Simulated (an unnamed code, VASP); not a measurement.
# NaTe2 in VASP and in the unnamed code

```xyz
6
Lattice="-0.0072 4.5827 -0.0354 -0.0012 -0.0407 5.0010 8.8118 -0.0152 -0.0023" Properties=species:S:1:pos:R:3 pbc="T T T"
Na    2.1966    2.2903   -0.0224
Na    6.6014    2.2937   -0.0239
Te    2.2010   -0.0316    2.5072
Te    6.6146   -0.0310    2.5017
Te    4.4010    2.2613    2.4757
Te   -0.0018    2.2634    2.4871
```

Change from the starting cell: cell x2, atoms moved at random (sigma 0.05 Å) and cell strained at random (1.5 %), then relaxed without symmetry.

Alike in both runs: functional PBE; k mesh 6 × 4 × 4; occupations gaussian, width 0.2 eV; no spin polarisation.

The unnamed code relaxed the structure, and its values are those at the end. VASP's run is a single point on that final structure, the one shown.

|  | VASP | unnamed code |
| --- | --- | --- |
| version | VASP 6.6.1 | unnamed code |
| potentials or method | VASP PAW PBE potentials, release 64 (Na_pv, Te) | scalar-relativistic, plane waves, PAW |
| plane-wave cutoff (eV) | 520 | 420 |
| valence electrons in the cell | 38 | 82 |

|  | VASP | unnamed code | unnamed code less VASP |
| --- | --- | --- | --- |
| gap on the k mesh at the Fermi level (eV) | none | none | - |
| pressure (GPa) | 0.0 | 0.0 | +0.01 |
| rms of the force components (eV/Å) | 0.009 | 0.009 | 0.0000 |

A gap of «none» marks a metal or a gap that the smearing closes. VASP's potentials hold 38 valence electrons a cell and the unnamed code's 82, so a difference there can come from the potentials and not from the codes.

Spin-orbit coupling is off throughout.

How long it took:

|  | VASP | unnamed code |
| --- | --- | --- |
| wall time | not given | 186 s |
| run on | 1 core | 1 thread |
| processor | virtual AMD Turin | Arm Neoverse V2 |
| launch command | `mpirun -np 1 vasp_std > vasp.out` | `dft run input.yaml --threads 1 --pin off --max-ram 3072MiB --backend cpu --events-out ev --progress --plain --runs-dir out` |

Each run was timed once on a host shared with other jobs, which can slow it. The unnamed code's time covers its whole relaxation, of 5 steps. The unnamed code was a development build.
